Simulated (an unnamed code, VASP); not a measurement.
# CaPd3O4: VASP beside the unnamed code

```
Ca Pd O
1.0
     5.66420    0.00000    0.00000
     0.00000    5.66420    0.00000
     0.00000    0.00000    5.66420
Ca Pd O
2 6 8
Cartesian
  0.0000 0.0000 0.0000
  2.8321 2.8321 2.8321
  1.4161 0.0000 2.8321
  2.8321 4.2482 0.0000
  4.2482 0.0000 2.8321
  2.8321 1.4161 0.0000
  0.0000 2.8321 4.2482
  0.0000 2.8321 1.4161
  1.4161 1.4161 1.4161
  1.4161 4.2482 4.2482
  4.2482 4.2482 1.4161
  4.2482 1.4161 4.2482
  4.2482 4.2482 4.2482
  4.2482 1.4161 1.4161
  1.4161 1.4161 4.2482
  1.4161 4.2482 1.4161
```

Alike in both runs: functional LDA; k mesh 4 × 4 × 4; occupations gaussian, width 0.1 eV; no spin polarisation.

The unnamed code relaxed the structure, and its values are those at the end. VASP's run is a single point on that final structure, the one shown.

|  | VASP | unnamed code |
| --- | --- | --- |
| version | VASP 6.6.1 | unnamed code |
| potentials or method | VASP PAW LDA potentials, release 64 (Ca_sv, Pd, O) | scalar-relativistic, plane waves, PAW |
| plane-wave cutoff (eV) | 520 | 420 |
| valence electrons in the cell | 128 | 176 |

```tsv
	VASP	unnamed code	unnamed code less VASP
gap on the k mesh at the Fermi level (eV)	none	none	-
pressure (GPa)	0.8	0.0	-0.72
```

LDA's correlation is that of Perdew and Zunger in VASP and of Perdew and Wang (1992) in the unnamed code. A gap of «none» marks a metal or a gap that the smearing closes. VASP's potentials hold 128 valence electrons a cell and the unnamed code's 176, so a difference there can come from the potentials and not from the codes.

How long it took:

|  | VASP | unnamed code |
| --- | --- | --- |
| wall time | not given | 36 s |
| run on | 1 core | 4 threads |
| processor | AMD EPYC 7R13 (Zen 3) | Arm Neoverse N1 |
| launch command | `mpirun -np 1 vasp_std > vasp.out` | `dft run input.yaml --threads 4 --pin off --max-ram 10240MiB --backend cpu --events-out ev --progress --plain --runs-dir out` |

Each time is that of a single run on a shared host, so it is rough. The unnamed code's time covers its whole relaxation, of 5 steps. The unnamed code was a development build. These times show the scale of the cost.
